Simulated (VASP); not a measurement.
Here is a VASP 6.6.1 calculation.

INCAR

```
PREC     = Accurate       # precision mode
ENCUT    = 600            # plane-wave cutoff, eV
EDIFF    = 1E-7           # SCF threshold, eV
ISMEAR   = 0              # smearing method
SIGMA    = 0.01           # smearing width, eV
LREAL    = False          # projectors in reciprocal space
LASPH    = True           # aspherical terms in the spheres
NELM     = 120            # most SCF steps
ALGO     = Normal         # electronic algorithm
ISIF     = 3              # what is computed and relaxed
LWAVE    = False          # write WAVECAR
LCHARG   = False          # write CHGCAR
GGA      = PE             # functional
IBRION   = 2              # ionic algorithm
NSW      = 80             # ionic steps
EDIFFG   = -0.02          # ionic threshold
PSTRESS  = 100.0        
GGA_COMPAT= False        
NELMIN   = 4
```

File KPOINTS:

```
regular mesh
0
Gamma
  7 7 3
```

The input POSCAR:

```
BN
1.0
    2.4982400000      0.0000000000      0.0000000000
   -1.2491200000      2.1635393048      0.0000000000
    0.0000000000      0.0000000000      6.6357000000
B N
2 2
Direct
    0.3333333333      0.6666666667      0.2500000000
    0.6666666667      0.3333333333      0.7500000000
    0.3333333333      0.6666666667      0.7500000000
    0.6666666667      0.3333333333      0.2500000000
```

Potentials or basis: VASP PAW PBE potentials, release 64 (B, N).

Run with:

```sh
$ cat potpaw_PBE.64/B/POTCAR potpaw_PBE.64/N/POTCAR > POTCAR
$ mpirun -np 1 vasp_std > vasp.out
```

Estimate the relaxed volume.

7.93 Å³/atom.

What does it give for the band gap on the k mesh?

4.32 eV (least direct gap 4.49 eV).

Predict the relaxed cell.

a = 2.493 Å, b = 2.493 Å, c = 5.891 Å, α = 90.00°, β = 90.00°, γ = 120.00°.

Final structure:
```
B N
1.0
     2.49270    0.00000    0.00000
    -1.24635    2.15874    0.00000
     0.00000    0.00000    5.89140
B N
2 2
Direct
  0.33333 0.66667 0.25000
  0.66667 0.33333 0.75000
  0.33333 0.66667 0.75000
  0.66667 0.33333 0.25000
```

Caveat: the cell is relaxed towards a set pressure, so the run minimises the enthalpy, not the energy. A k mesh can miss the band edges.

The PBE cell relaxation behind this (4 atoms in its input) took 45 s on one MPI rank of Intel Xeon 8481C. The host was shared with other jobs.
